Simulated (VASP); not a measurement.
# BAs (F-43m) in VASP: single point with B3LYP

Aim: the single point of BAs with B3LYP.

Program: VASP 6.6.1. These are calculated values, not measurements. Logs are shortened: lines on timing, memory, paths and dates and some standing lists are left out, and cuts for length are marked.

### 1 The cell of the first run

It takes space group F-43m (No. 216, cubic). The conventional cell has a = 4.777 Å, b = 4.777 Å, c = 4.777 Å, α = 90.00°, β = 90.00°, γ = 90.00°. Within 2.7 Å of B (site symmetry -43m) lie 4 As at 2.07 Å. As (site symmetry -43m) has 4 B at 2.07 Å within 2.7 Å.

### 2 Single point, B3LYP

Input file POSCAR:

```
BAs
1.0
    0.0000000000      2.3885000000      2.3885000000
    2.3885000000      0.0000000000      2.3885000000
    2.3885000000      2.3885000000      0.0000000000
B As
1 1
Direct
    0.0000000000      0.0000000000      0.0000000000
    0.2500000000      0.2500000000      0.2500000000
```

Input file INCAR.step1:

```
SYSTEM = BAs
  ALGO = Normal
  EDIFF = 1E-5
  ENCUT = 420
  GGA = PE
  GGA_COMPAT = .False.
  ISIF = 2
  ISMEAR = 0
  LASPH = .True.
  LCHARG = .False.
  LREAL = .False.
  LWAVE = .True.
  NBANDS = 11
  NELM = 120
  PREC = Accurate
  SIGMA = 0.01
```

Input file INCAR.step2:

```
SYSTEM = BAs
  AEXX = 0.2
  AGGAC = 0.81
  AGGAX = 0.72
  ALDAC = 0.19
  ALGO = Normal
  EDIFF = 1E-6
  ENCUT = 420
  GGA = B3
  GGA_COMPAT = .False.
  ISIF = 2
  ISMEAR = 0
  ISTART = 1
  LASPH = .True.
  LCHARG = .False.
  LHFCALC = .True.
  LREAL = .False.
  LWAVE = .False.
  NBANDS = 11
  NELM = 120
  PREC = Accurate
  PRECFOCK = Normal
  SIGMA = 0.01
```

Input file KPOINTS:

```
k-points
0
Gamma
  4 4 4
  0 0 0
```

Potentials or basis: VASP PAW PBE potentials, release 64 (B, As).

On the command line:

```
cat potpaw_PBE.64/B/POTCAR potpaw_PBE.64/As/POTCAR > POTCAR
cp INCAR.step1 INCAR
mpirun -np 1 vasp_std > vasp.out
cp INCAR.step2 INCAR
mpirun -np 1 vasp_std > vasp.out
```

OUTCAR:

```text
SYSTEM = BAs
   AEXX = 0.2
   EDIFF = 1E-6
   ENCUT = 420
   GGA = B3
   ISIF = 2
   ISMEAR = 0
   ISTART = 1
   LASPH = .True.
   LHFCALC = .True.
   LREAL = .False.
   NELM = 120
   PREC = Accurate
   PRECFOCK = Normal

 ion  position               nearest neighbor table
   1  0.000  0.000  0.000-   2 2.07   2 2.07   2 2.07   2 2.07
   2  0.250  0.250  0.250-   1 2.07   1 2.07   1 2.07   1 2.07

  LATTYP: Found a face centered cubic cell.
 ALAT       =     4.7770000000

  Lattice vectors:

 A1 = (   0.0000000000,   2.3885000000,   2.3885000000)
 A2 = (   2.3885000000,   0.0000000000,   2.3885000000)
 A3 = (   2.3885000000,   2.3885000000,   0.0000000000)

Analysis of symmetry for initial positions (statically):
=====================================================================
 Subroutine PRICEL returns:
 Original cell was already a primitive cell.

 Routine SETGRP: Setting up the symmetry group for a
 face centered cubic supercell.

 Subroutine GETGRP returns: Found 24 space group operations
 (whereof 24 operations were pure point group operations)
 out of a pool of 48 trial point group operations.

The static configuration has the point symmetry T_d .

Analysis of symmetry for dynamics (positions and initial velocities):
=====================================================================
 Subroutine PRICEL returns:
 Original cell was already a primitive cell.

 Routine SETGRP: Setting up the symmetry group for a
 face centered cubic supercell.

 Subroutine GETGRP returns: Found 24 space group operations
 (whereof 24 operations were pure point group operations)
 out of a pool of 48 trial point group operations.

The dynamic configuration has the point symmetry T_d .

 Subroutine INISYM returns: Found 24 space group operations
 (whereof 24 operations are pure point group operations),
 and found     1 'primitive' translations

----------------------------------------------------------------------------------------

                                     Primitive cell

  volume of cell :      27.2525

  direct lattice vectors                    reciprocal lattice vectors
     0.000000000  2.388500000  2.388500000    -0.209336404  0.209336404  0.209336404
     2.388500000  0.000000000  2.388500000     0.209336404 -0.209336404  0.209336404
     2.388500000  2.388500000  0.000000000     0.209336404  0.209336404 -0.209336404

  length of vectors
     3.377849094  3.377849094  3.377849094     0.362581287  0.362581287  0.362581287

  position of ions in fractional coordinates (direct lattice)
     0.000000000  0.000000000  0.000000000
     0.250000000  0.250000000  0.250000000

  ion indices of the primitive-cell ions
   primitive index   ion index
                 1           1
                 2           2

----------------------------------------------------------------------------------------

 KPOINTS: k-points

Automatic generation of k-mesh.
 Grid dimensions read from file:
 generate k-points for:    4    4    4

 Generating k-lattice:

  Cartesian coordinates                     Fractional coordinates (reciprocal lattice)
    -0.052334101  0.052334101  0.052334101     0.250000000  0.000000000  0.000000000
     0.052334101 -0.052334101  0.052334101     0.000000000  0.250000000  0.000000000
     0.052334101  0.052334101 -0.052334101     0.000000000  0.000000000  0.250000000

  Length of vectors
     0.090645322  0.090645322  0.090645322

  Shift w.r.t. Gamma in fractional coordinates (k-lattice)
     0.000000000  0.000000000  0.000000000

 Subroutine IBZKPT returns following result:
 ===========================================

 Found      8 irreducible k-points:

 Following reciprocal coordinates:
            Coordinates               Weight
  0.000000  0.000000  0.000000      1.000000
  0.250000  0.000000  0.000000      8.000000
  0.500000  0.000000  0.000000      4.000000
  0.250000  0.250000  0.000000      6.000000
  0.500000  0.250000  0.000000     24.000000
 -0.250000  0.250000  0.000000     12.000000
  0.500000  0.500000  0.000000      3.000000
 -0.250000  0.500000  0.250000      6.000000
   k-points           NKPTS =      8   k-points in BZ     NKDIM =     64   number of bands    NBANDS=     11
   number of dos      NEDOS =    301   number of ions     NIONS =      2
   total plane-waves  NPLWV =  13824
   dimension x,y,z NGX =    24 NGY =   24 NGZ =   24
   dimension x,y,z NGXF=    48 NGYF=   48 NGZF=   48
   ions per type =               1   1
   NGX,Y,Z   is equivalent  to a cutoff of  11.81, 11.81, 11.81 a.u.
   NGXF,Y,Z  is equivalent  to a cutoff of  23.62, 23.62, 23.62 a.u.
 SYSTEM =  BAs
   PREC   = accura    normal or accurate (medium, high low for compatibility)
   ISTART =      1    job   : 0-new  1-cont  2-samecut
   ICHARG =      0    charge: 1-file 2-atom 10-const
   ISPIN  =      1    spin polarized calculation?
   LNONCOLLINEAR =      F non collinear calculations
   LSORBIT =      F    spin-orbit coupling
   LASPH  =      T    aspherical Exc in radial PAW
   ENCUT  =  420.0 eV  30.87 Ry    5.56 a.u.   5.64  5.64  5.64*2*pi/ulx,y,z
   NELM   =    120;   NELMIN=  2; NELMDL=  0     # of ELM steps
   EDIFF  = 0.1E-05   stopping-criterion for ELM
   LREAL  =      F    real-space projection
   EDIFFG = 0.1E-04   stopping-criterion for IOM
   NSW    =      0    number of steps for IOM
   IBRION =     -1    ionic relax: 0-MD 1-quasi-New 2-CG
   NFREE  =      0    steps in history (QN), initial steepest desc. (CG)
   ISIF   =      2    stress and relaxation
   ISYM   =      3    0-nonsym 1-usesym 2-fastsym
   POTIM  = 0.5000    time-step for ionic-motion
   TEBEG  =    0.0;   TEEND  =   0.0 temperature during run
   PSTRESS=    0.0 pullay stress
   NELECT =       8.0000    total number of electrons
   NUPDOWN=      -1.0000    fix difference up-down
   EMIN   =  10.00;   EMAX   =-10.00  energy-range for DOS
   EFERMI =   0.00;   METHOD = LEGACY
   ISMEAR =     0;   SIGMA  =   0.01  broadening in eV -4-tet -1-fermi 0-gaus
   EFERMI_NEDOS =   21; number of points for ismear=-14 and -15
   IALGO  =     38    algorithm
   IMIX   =      1    mixing-type and parameters
     AMIX     =   0.40;   BMIX     =  1.00
     AMIX_MAG =   1.60;   BMIX_MAG =  1.00
  volume/ion in A,a.u.               =      13.63        91.95
  Fermi-wavevector in a.u.,A,eV,Ry     =   1.088018  2.056057 16.106360  1.183784
  Thomas-Fermi vector in A             =   2.224191
   LORBIT       =      0    0 simple, 1 ext, 2 COOP (PROOUT), +10 PAW based schemes
   GGA     = B3    functional components
   LHFCALC =     T    Hartree Fock is set to
   PRECFOCK=normal    Normal, Fast or Accurate (Low or Medium for compatibility)
   ENCUT4O =  -1.0   cutoff for four orbital integrals eV
   NKREDX  =     1    reduce k-point grid by
   NKREDY  =     1    reduce k-point grid by
   NKREDZ  =     1    reduce k-point grid by
   AEXX    =    0.2000 exact exchange contribution
   HFSCREEN=    0.0000 screening length (either q_TF or 0.3 A-1)
   HFSCREENC=   0.0000 screening length for correlation (either q_TF or 0.3 A-1)
   ENCUTFOCK=  -1.0 apply spherical cutoff to Coloumb kernel
   IVDW    =     0    specifies the selected vdW correction
   LEPSILON=     F    determine dielectric tensor
   LRPA    =     F    only Hartree local field effects (RPA)
 non-spin polarized calculation
 Gauss-broadening in eV      SIGMA  =   0.01
  energy-cutoff  :      420.00
  volume of cell :       27.25
 maximum number of plane-waves:       544
 NGX is ok and might be reduce to    24

 number of electron       7.9999999 magnetization

 Free energy of the ion-electron system (eV)
  ---------------------------------------------------
  ext. energy  EPLUGINS =         0.00000000
  ---------------------------------------------------
  free energy    TOTEN  =       -12.36017415 eV

  energy without entropy =      -12.36017415  energy(sigma->0) =      -12.36017415

 E-fermi :   5.8051     XC(G=0):  -8.3425

 val. band max:        5.6668622913   @ k =   0.0000   0.0000   0.0000
 cond. band min:       8.5072491238   @ k =   0.5000   0.5000   0.0000
 fundamental gap:      2.8403868326
 Fermi energy:         5.8051283463

 k-point     1 :       0.0000    0.0000    0.0000
  band No.  band energies     occupation
      1     -10.8906      2.00000
      2       5.6669      2.00000
      3       5.6669      2.00000
      4       5.6669      2.00000
      5      10.3578      0.00000
      6      10.3578      0.00000
      7      10.3578      0.00000
      8      11.9784      0.00000
      9      17.0759      0.00000
     10      20.3734      0.00000
     11      20.3734      0.00000

 k-point     2 :       0.2500    0.0000    0.0000
  band No.  band energies     occupation
      1      -9.8174      2.00000
      2       0.4535      2.00000
      3       4.4711      2.00000
      4       4.4711      2.00000
      5      10.2022      0.00000
      6      11.8078      0.00000
      7      11.8078      0.00000
      8      15.2944      0.00000
      9      18.6417      0.00000
     10      18.6417      0.00000
     11      18.8175      0.00000

 k-point     3 :       0.5000    0.0000    0.0000
  band No.  band energies     occupation
      1      -7.8222      2.00000
      2      -3.7061      2.00000
      3       3.7341      2.00000
      4       3.7341      2.00000
      5       9.8195      0.00000
      6      11.9768      0.00000
      7      11.9768      0.00000
      8      16.3692      0.00000
      9      20.2770      0.00000
     10      22.1376      0.00000
     11      22.1376      0.00000
[... 43 lines left out ...]
 k-point     7 :       0.5000    0.5000    0.0000
  band No.  band energies     occupation
      1      -6.3848      2.00000
      2      -3.5108      2.00000
      3       1.3473      2.00000
      4       1.3473      2.00000
      5       8.5072      0.00000
      6       8.5696      0.00000
      7      18.9096      0.00000
      8      18.9096      0.00000
      9      20.4537      0.00000
     10      24.9517      0.00000
     11      25.3584      0.00000

 k-point     8 :      -0.2500    0.5000    0.2500
  band No.  band energies     occupation
      1      -6.2193      2.00000
      2      -3.0371      2.00000
      3      -0.0667      2.00000
      4       0.2458      2.00000
      5      12.4753      0.00000
      6      13.2917      0.00000
      7      14.0454      0.00000
      8      14.3400      0.00000
      9      19.7988      0.00000
     10      23.1499      0.00000
     11      23.2483      0.00000

------------------------ aborting loop because EDIFF is reached ----------------------------------------

  FORCE on cell =-STRESS in cart. coord.  units (eV):
  Direction    XX          YY          ZZ          XY          YZ          ZX
  --------------------------------------------------------------------------------------
  -------------------------------------------------------------------------------------
  Total        0.8106964      0.8106964      0.8106964      0.0000000      0.0000000      0.0000000
  in kB       47.6609931     47.6609931     47.6609931      0.0000000      0.0000000      0.0000000
  external PRESSURE =      47.6609931 kB  Pullay stress =       0.0000000 kB

 VOLUME and BASIS-vectors are now :
 -----------------------------------------------------------------------------
  energy-cutoff  :      420.00
  volume of cell :       27.25
      direct lattice vectors                 reciprocal lattice vectors
     0.000000000  2.388500000  2.388500000    -0.209336404  0.209336404  0.209336404
     2.388500000  0.000000000  2.388500000     0.209336404 -0.209336404  0.209336404
     2.388500000  2.388500000  0.000000000     0.209336404  0.209336404 -0.209336404

 POSITION                                       TOTAL-FORCE (eV/Angst)
 -----------------------------------------------------------------------------------
      0.00000      0.00000      0.00000        -0.000000     -0.000000      0.000000
      1.19425      1.19425      1.19425         0.000000      0.000000      0.000000
 -----------------------------------------------------------------------------------
    total drift:                                0.000001      0.000000      0.000000

  FREE ENERGIE OF THE ION-ELECTRON SYSTEM (eV)
  ---------------------------------------------------
  free  energy   TOTEN  =       -12.3601741478 eV

  energy  without entropy=      -12.3601741478  energy(sigma->0) =      -12.36017415
```

Run time: 71 s. Hardware: 1 thread of Intel Xeon 8481C, shared host; peak memory 0.15 GiB.

Results:

```
Free energy            : -12.3602 eV
Pressure               : 4.8 GPa
Band gap on the k mesh : 2.84 eV (least direct gap 4.69 eV)
```

Levels at points of the mesh, in eV from the valence-band top:
```csv
k point,band 1,band 2,band 3,band 4,band 5,band 6,band 7,band 8
"(0.00, 0.00, 0.00)",-16.56,0.00,0.00,0.00,4.69,4.69,4.69,6.31
"(0.50, 0.00, 0.00)",-13.49,-9.37,-1.93,-1.93,4.15,6.31,6.31,10.70
"(0.50, 0.50, 0.00)",-12.05,-9.18,-4.32,-4.32,2.84,2.90,13.24,13.24
```

Caveat: the k points lie up to 0.57 Å⁻¹ apart; the PAW data sets were made with another functional, which shifts forces and pressure a little.
